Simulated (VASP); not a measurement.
Runs of VASP 6.6.1 on AlN (zincblende type). The structure is that of space group F-43m (No. 216), or close to it. The cells are those of the table. 

```csv
cell,gap on the mesh (eV),pressure (GPa)
"a = 3.008 Å, angles 60.0°, 2 atoms",3.31,15.5
"a = 2.646 Å, angles 60.0°, 2 atoms",3.31,224.1
"a = 2.942 Å, angles 60.0°, 2 atoms",3.33,35.6
"a = 3.070 Å, angles 60.0°, 2 atoms",3.28,(b)
"a = 2.516 Å, angles 60.0°, 2 atoms",(a),397.0
```

Alike in all rows: task single point; level LDA; potentials or basis VASP PAW LDA potentials, release 64 (Al, N); no spin polarisation; k mesh 17 × 17 × 17; smearing fermi-dirac 0.1 eV.

Fill in the values left out.

(a) 3.22; (b) 0.5.

Caveats: an odd mesh through Γ misses points on the zone boundary, where band edges can lie; the cell stands under pressure (at least some runs).

Time and hardware: 5 timed runs behind this (LDA single point; inputs of 2 atoms) took 18 to 40 s of wall time each (median 24 s), on one MPI rank of various AMD EPYC and Intel Xeon processors. The hosts were shared with other jobs, which can slow a run.
